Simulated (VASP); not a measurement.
# BaO in VASP: notebook

BaO is run at these levels: LDA; tasks: single point.

Everything below comes from runs of VASP 6.6.1. Logs are shortened: lines on timing, memory, paths and dates and some standing lists are left out, and cuts for length are marked.

## 1. The cell of the first run

The structure is tetragonal, space group I4/mmm (No. 139). The conventional cell has a = 3.967 Å, b = 3.967 Å, c = 5.500 Å, α = 90.00°, β = 90.00°, γ = 90.00°. Within 3.6 Å of Ba (site symmetry 4/mmm) lie 6 O at 2.75 to 2.81 Å. Within 3.6 Å of O (site symmetry 4/mmm) lie 6 Ba at 2.75 to 2.81 Å.

## 2. Single point, LDA (equal xx and yy strain of +2 %)

Input file INCAR:

```
SYSTEM = BaO
PREC = Accurate
ENCUT = 600
EDIFF = 1E-6
ISMEAR = -1
SIGMA = 0.02
LREAL = .FALSE.
LASPH = .TRUE.
NELM = 120
ALGO = Normal
ISIF = 2
LWAVE = .FALSE.
LCHARG = .FALSE.
NBANDS = 15
GGA_COMPAT = .FALSE.
```

Input file KPOINTS:

```
Automatic mesh
0
G
  8 8 8
  0 0 0
```

Input file POSCAR:

```
BaO
1.0
    0.0000000000      2.8050000000      2.7500000000
    2.8050000000      0.0000000000      2.7500000000
    2.8050000000      2.8050000000      0.0000000000
Ba O
1 1
Direct
    0.0000000000      0.0000000000      0.0000000000
    0.5000000000      0.5000000000      0.5000000000
```

Potentials or basis: VASP PAW LDA potentials, release 64 (Ba_sv, O).

On the command line:

```
$ cat potpaw_LDA.64/Ba_sv/POTCAR potpaw_LDA.64/O/POTCAR > POTCAR
$ mpirun -np 1 vasp_std > vasp.out
```

OUTCAR:

```text
SYSTEM = BaO
   PREC = Accurate
   ENCUT = 600
   EDIFF = 1E-6
   ISMEAR = -1
   LREAL = .FALSE.
   LASPH = .TRUE.
   NELM = 120
   ISIF = 2

 ion  position               nearest neighbor table
   1  0.000  0.000  0.000-   2 2.75   2 2.75   2 2.81   2 2.81   2 2.81   2 2.81
   2  0.500  0.500  0.500-   1 2.75   1 2.75   1 2.81   1 2.81   1 2.81   1 2.81

  LATTYP: Found a body centered tetragonal cell.
 ALAT       =     3.9668690425
 C/A-ratio  =     1.3864838847

  Lattice vectors:

 A1 = (   0.0000000000,  -2.8050000000,  -2.7500000000)
 A2 = (   0.0000000000,   2.8050000000,  -2.7500000000)
 A3 = (   2.8050000000,   0.0000000000,   2.7500000000)

Analysis of symmetry for initial positions (statically):
=====================================================================
 Subroutine PRICEL returns:
 Original cell was already a primitive cell.

 Routine SETGRP: Setting up the symmetry group for a
 body centered tetragonal supercell.

 Subroutine GETGRP returns: Found 16 space group operations
 (whereof 16 operations were pure point group operations)
 out of a pool of 16 trial point group operations.

The static configuration has the point symmetry D_4h.

Analysis of symmetry for dynamics (positions and initial velocities):
=====================================================================
 Subroutine PRICEL returns:
 Original cell was already a primitive cell.

 Routine SETGRP: Setting up the symmetry group for a
 body centered tetragonal supercell.

 Subroutine GETGRP returns: Found 16 space group operations
 (whereof 16 operations were pure point group operations)
 out of a pool of 16 trial point group operations.

The dynamic configuration has the point symmetry D_4h.

 Subroutine INISYM returns: Found 16 space group operations
 (whereof 16 operations are pure point group operations),
 and found     1 'primitive' translations

----------------------------------------------------------------------------------------

                                     Primitive cell

  volume of cell :      43.2741

  direct lattice vectors                    reciprocal lattice vectors
     0.000000000  2.805000000  2.750000000    -0.178253119  0.178253119  0.181818182
     2.805000000  0.000000000  2.750000000     0.178253119 -0.178253119  0.181818182
     2.805000000  2.805000000  0.000000000     0.178253119  0.178253119 -0.181818182

  length of vectors
     3.928170694  3.928170694  3.966869042     0.310815380  0.310815380  0.310815380

  position of ions in fractional coordinates (direct lattice)
     0.000000000  0.000000000  0.000000000
     0.500000000  0.500000000  0.500000000

  ion indices of the primitive-cell ions
   primitive index   ion index
[... 81 lines left out ...]
   ISYM   =      2    0-nonsym 1-usesym 2-fastsym
   POTIM  = 0.5000    time-step for ionic-motion
   TEBEG  =    0.0;   TEEND  =   0.0 temperature during run
   PSTRESS=    0.0 pullay stress
   NELECT =      16.0000    total number of electrons
   NUPDOWN=      -1.0000    fix difference up-down
   EMIN   =  10.00;   EMAX   =-10.00  energy-range for DOS
   EFERMI =   0.00;   METHOD = LEGACY
   ISMEAR =    -1;   SIGMA  =   0.02  broadening in eV -4-tet -1-fermi 0-gaus
   EFERMI_NEDOS =   21; number of points for ismear=-14 and -15
   IALGO  =     38    algorithm
   IMIX   =      4    mixing-type and parameters
     AMIX     =   0.40;   BMIX     =  1.00
     AMIX_MAG =   1.60;   BMIX_MAG =  1.00
  volume/ion in A,a.u.               =      21.64       146.01
  Fermi-wavevector in a.u.,A,eV,Ry     =   1.175002  2.220432 18.784614  1.380630
  Thomas-Fermi vector in A             =   2.311390
   LORBIT       =      0    0 simple, 1 ext, 2 COOP (PROOUT), +10 PAW based schemes
   GGA     = CA    functional components
   LHFCALC =     F    Hartree Fock is set to
   AEXX    =    0.0000 exact exchange contribution
   IVDW    =     0    specifies the selected vdW correction
   LEPSILON=     F    determine dielectric tensor
   LRPA    =     F    only Hartree local field effects (RPA)
 non-spin polarized calculation
  energy-cutoff  :      600.00
  volume of cell :       43.27
 maximum number of plane-waves:      1456
   NGX = 15   NGY = 15   NGZ = 15

 number of electron      16.0000002 magnetization

 Free energy of the ion-electron system (eV)
  ---------------------------------------------------
  ext. energy  EPLUGINS =         0.00000000
  ---------------------------------------------------
  free energy    TOTEN  =       -13.08420422 eV

  energy without entropy =      -13.08420422  energy(sigma->0) =      -13.08420422

 E-fermi :   1.8822     XC(G=0):  -9.9860

 val. band max:        1.4850053014   @ k =   0.5000   0.5000   0.0000
 cond. band min:       3.2499025249   @ k =   0.5000   0.5000   0.0000
 fundamental gap:      1.7648972235
 Fermi energy:         1.8821829989

 k-point     1 :       0.0000    0.0000    0.0000
  band No.  band energies     occupation
      1     -24.3387      2.00000
      2     -13.2352      2.00000
      3      -8.8891      2.00000
      4      -8.8891      2.00000
      5      -8.8856      2.00000
      6       1.0552      2.00000
      7       1.0552      2.00000
      8       1.1527      2.00000
      9       4.6457      0.00000
     10       5.9741      0.00000
     11       5.9741      0.00000
     12       6.1142      0.00000
     13       8.1447      0.00000
     14       8.4442      0.00000
[... 401 lines left out ...]
      2     -13.7464      2.00000
      3      -9.1360      2.00000
      4      -9.1051      2.00000
      5      -9.0730      2.00000
      6      -0.1458      2.00000
      7       0.3212      2.00000
      8       0.5008      2.00000
      9       5.4667      0.00000
     10       7.2388      0.00000
     11       8.2972      0.00000
     12       8.4906      0.00000
     13      10.4339      0.00000
     14      10.6238      0.00000
     15      15.1363      0.00000

 [... further k-points ...]
[... 5 lines left out ...]
  --------------------------------------------------------------------------------------
  -------------------------------------------------------------------------------------
  Total       -1.1798669     -1.1798669     -0.7310780      0.0000000     -0.0000000     -0.0000000
  in kB      -43.6832724    -43.6832724    -27.0673603      0.0000000     -0.0000000     -0.0000000
  external PRESSURE =     -38.1446350 kB  Pullay stress =       0.0000000 kB

 VOLUME and BASIS-vectors are now :
 -----------------------------------------------------------------------------
  energy-cutoff  :      600.00
  volume of cell :       43.27
      direct lattice vectors                 reciprocal lattice vectors
     0.000000000  2.805000000  2.750000000    -0.178253119  0.178253119  0.181818182
     2.805000000  0.000000000  2.750000000     0.178253119 -0.178253119  0.181818182
     2.805000000  2.805000000  0.000000000     0.178253119  0.178253119 -0.181818182

 POSITION                                       TOTAL-FORCE (eV/Angst)
 -----------------------------------------------------------------------------------
      0.00000      0.00000      0.00000        -0.000000      0.000000      0.000000
      2.80500      2.80500      2.75000         0.000000      0.000000      0.000000
 -----------------------------------------------------------------------------------
    total drift:                                0.000000     -0.000000      0.000000

  FREE ENERGIE OF THE ION-ELECTRON SYSTEM (eV)
  ---------------------------------------------------
  free  energy   TOTEN  =       -13.0842042150 eV

  energy  without entropy=      -13.0842042150  energy(sigma->0) =      -13.08420422
```

Run time: 18 s. Hardware: 1 thread of Intel Xeon Platinum 8559C (Emerald Rapids), shared host; peak memory 0.18 GiB.

What came out:

* Free energy: -13.0842 eV
* Pressure: -3.8 GPa
* Band gap on the k mesh: 1.76 eV, direct

Caveat: the cell differs from its parent crystal (equal xx and yy strain of +2 %); spin-orbit coupling is left out, which moves the levels of the heavy elements. A k mesh can miss the band edges.

## 3. Single point, LDA (volume scaled by 0.94)

Input file INCAR:

```
PREC = Accurate
ENCUT = 600
EDIFF = 1E-6
ISMEAR = -1
SIGMA = 0.02
LREAL = F
LASPH = T
NELM = 120
ALGO = Normal
ISIF = 2
LWAVE = F
LCHARG = F
GGA = CA
NBANDS = 15
GGA_COMPAT = F
```

Input file KPOINTS:

```
regular mesh
0
Gamma
  8 8 8
```

Input file POSCAR:

```
BaO
1.0
    0.0000000000      2.6938617990      2.6938617990
    2.6938617990      0.0000000000      2.6938617990
    2.6938617990      2.6938617990      0.0000000000
Ba O
1 1
Direct
    0.0000000000      0.0000000000      0.0000000000
    0.5000000000      0.5000000000      0.5000000000
```

Potentials or basis: VASP PAW LDA potentials, release 64 (Ba_sv, O).

On the command line:

```
$ cat potpaw_LDA.64/Ba_sv/POTCAR potpaw_LDA.64/O/POTCAR > POTCAR
$ mpirun -np 1 vasp_std > vasp.out
```

Wall time 38 s (1 thread of Intel Xeon 8259CL, shared host); peak memory 0.16 GiB.

Results (log left out):

```yaml
Free_energy: -13.0820 eV
Pressure: 4.8 GPa
Band_gap_on_the_k_mesh: 1.48 eV, direct
```

Levels at points of the mesh, in eV from the valence-band top:
| k point | band 5 | band 6 | band 7 | band 8 | band 9 | band 10 | band 11 | band 12 |
| --- | --- | --- | --- | --- | --- | --- | --- | --- |
| (0.00, 0.00, 0.00) | -10.15 | -0.61 | -0.61 | -0.61 | 3.67 | 4.50 | 4.50 | 4.50 |
| (0.50, 0.00, 0.00) | -10.29 | -2.45 | -1.94 | -1.94 | 4.87 | 7.34 | 7.34 | 8.37 |
| (0.50, 0.50, 0.00) | -10.92 | -0.31 | -0.31 | 0.00 | 1.48 | 6.26 | 9.26 | 9.65 |

Caveat: spin-orbit coupling is left out, which moves the levels of the heavy elements. A k mesh can miss the band edges.

## 4. Single point, LDA (volume scaled by 0.96)

Changes to INCAR since step 3:

```diff
@@ -11,4 +11,6 @@
 LWAVE = F
-LCHARG = F
+LCHARG = T
 GGA = CA
+LELF = T
+LVHAR = T
 NBANDS = 15
```

KPOINTS is that of step 3.

Input file POSCAR:

```
BaO
1.0
    0.0000000000      2.7128332818      2.7128332818
    2.7128332818      0.0000000000      2.7128332818
    2.7128332818      2.7128332818      0.0000000000
Ba O
1 1
Direct
    0.0000000000      0.0000000000      0.0000000000
    0.5000000000      0.5000000000      0.5000000000
```

On the command line:

```
$ cat potpaw_LDA.64/Ba_sv/POTCAR potpaw_LDA.64/O/POTCAR > POTCAR
$ mpirun -np 1 vasp_std > vasp.out
```

It took 40 s on 1 thread of Intel Xeon 8259CL, shared host; peak memory 0.16 GiB.

Results (log left out):

* Free energy: -13.1020 eV
* Pressure: 2.6 GPa
* Band gap on the k mesh: 1.58 eV, direct

Levels at points of the mesh, in eV from the valence-band top:
```csv
k point,band 6,band 7,band 8,band 9,band 10,band 11
"(0.00, 0.00, 0.00)",-0.54,-0.54,-0.54,3.58,4.54,4.54
"(0.50, 0.00, 0.00)",-2.35,-1.83,-1.83,4.86,7.29,7.29
"(0.50, 0.50, 0.00)",-0.27,-0.27,0.00,1.58,6.18,9.18
```

Caveat: spin-orbit coupling is left out, which moves the levels of the heavy elements.

## 5. Single point, LDA (volume scaled by 0.98)

Input file INCAR:

```
SYSTEM = BaO
ALGO     = Normal         ! electronic algorithm
EDIFF    = 1E-6           ! SCF threshold, eV
ENCUT    = 600            ! plane-wave cutoff, eV
GGA_COMPAT= .FALSE.      
ISIF     = 2              ! what is computed and relaxed
ISMEAR   = -1             ! smearing method
LASPH    = .TRUE.         ! aspherical terms in the spheres
LCHARG   = .TRUE.         ! write CHGCAR
LELF     = .TRUE.         ! ELF
LREAL    = .FALSE.        ! projectors in reciprocal space
LVHAR    = .TRUE.       
LWAVE    = .FALSE.        ! write WAVECAR
NBANDS   = 15             ! bands
NELM     = 120            ! most SCF steps
PREC     = Accurate       ! precision mode
SIGMA    = 0.02           ! smearing width, eV
```

Input file KPOINTS:

```
k-points
0
G
  8 8 8
  0 0 0
```

Input file POSCAR:

```
BaO
1.0
    0.0000000000      2.7315430680      2.7315430680
    2.7315430680      0.0000000000      2.7315430680
    2.7315430680      2.7315430680      0.0000000000
Ba O
1 1
Direct
    0.0000000000      0.0000000000      0.0000000000
    0.5000000000      0.5000000000      0.5000000000
```

On the command line:

```
$ cat potpaw_LDA.64/Ba_sv/POTCAR potpaw_LDA.64/O/POTCAR > POTCAR
$ mpirun -np 1 vasp_std > vasp.out
```

Wall time 34 s (1 thread of Intel Xeon 8259CL, shared host); peak memory 0.16 GiB.

Results (log left out):

| Item | Value |
| --- | --- |
| Free energy | -13.1115 eV |
| Pressure | 0.7 GPa |
| Band gap on the k mesh | 1.67 eV, direct |

Levels at points of the mesh, in eV from the valence-band top:
```
           k point  band 5  band 6  band 7  band 8  band 9  band 10  band 11  band 12
(0.00, 0.00, 0.00)  -10.20   -0.48   -0.48   -0.48    3.49     4.56     4.56     4.56
(0.50, 0.00, 0.00)  -10.33   -2.26   -1.72   -1.72    4.85     7.24     7.24     8.17
(0.50, 0.50, 0.00)  -10.88   -0.23   -0.23    0.00    1.67     6.10     9.10     9.40
```

Caveat: spin-orbit coupling is left out, which moves the levels of the heavy elements.

## 6. The runs side by side

| cell | gap on the mesh (eV) | pressure (GPa) |
| --- | --- | --- |
| a = 3.928, b = 3.928, c = 3.967 Å, angles 59.7, 59.7, 60.7°, 2 atoms | 1.76 | -3.8 |
| a = 3.810 Å, angles 60.0°, 2 atoms | 1.48 | 4.8 |
| a = 3.837 Å, angles 60.0°, 2 atoms | 1.58 | 2.6 |
| a = 3.863 Å, angles 60.0°, 2 atoms | 1.67 | 0.7 |

Alike in all rows: task single point; level LDA; potentials or basis VASP PAW LDA potentials, release 64 (Ba_sv, O); no spin polarisation; k mesh 8 × 8 × 8; cutoff (eV) 600; smearing fermi-dirac 0.02 eV.

Caveats: spin-orbit coupling is left out, which moves the levels of the heavy elements.

Total energies depend on the potentials used, so only differences within one code and one set of settings carry meaning.
